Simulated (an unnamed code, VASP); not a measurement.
**NaBI4: VASP beside the unnamed code**

```xyz
6
Lattice="-4.2126 4.2126 3.8669 4.2126 -4.2126 3.8669 4.2126 4.2126 -3.8669" Properties=species:S:1:pos:R:3 pbc="T T T"
Na    0.0000    0.0000    0.0000
B     0.0000    0.0000    3.8669
I     2.9107    2.9107   -1.3194
I     1.3019    1.3019    2.5474
I    -1.3019    1.3019    5.1863
I     1.3019   -1.3019    5.1863
```

Alike in both runs: functional PBE; k mesh 4 × 4 × 4; occupations gaussian, width 0.02 eV; no spin polarisation.

The unnamed code relaxed the structure, and its values are those at the end. VASP's run is a single point on that final structure, the one shown.

```csv
,VASP,unnamed code
version,VASP 6.6.1,unnamed code
potentials or method,"VASP PAW PBE potentials, release 64 (Na_pv, B, I)","scalar-relativistic, plane waves, PAW"
plane-wave cutoff (eV),520,420
valence electrons in the cell,38,80
```

```tsv
	VASP	unnamed code	unnamed code less VASP
gap on the k mesh at the Fermi level (eV)	2.77	2.76	-0.009
least direct gap on the mesh (eV)	2.77	2.76	-0.009
pressure (GPa)	0.0	0.0	0.00
rms of the force components (eV/Å)	0.005	0.003	-0.0012
```

With one functional, cell and mesh, what is left measures potentials, basis and numerics. VASP's potentials hold 38 valence electrons a cell and the unnamed code's 80, so a difference there can come from the potentials and not from the codes.

Spin-orbit coupling is off throughout.

Time and hardware:

|  | VASP | unnamed code |
| --- | --- | --- |
| wall time | not given | 18 s |
| run on | 1 core | 1 thread |
| processor | virtual AMD Turin | AMD EPYC 9R45 (Zen 5) |
| launch command | `mpirun -np 1 vasp_std > vasp.out` | `dft run input.yaml --threads 1 --pin off --max-ram 2560MiB --backend cpu --events-out ev --progress --plain --runs-dir out` |

Each time is that of a single run on a host shared with other jobs, which can slow it. The unnamed code's time covers its whole relaxation, of 4 steps. The unnamed code was a development build.
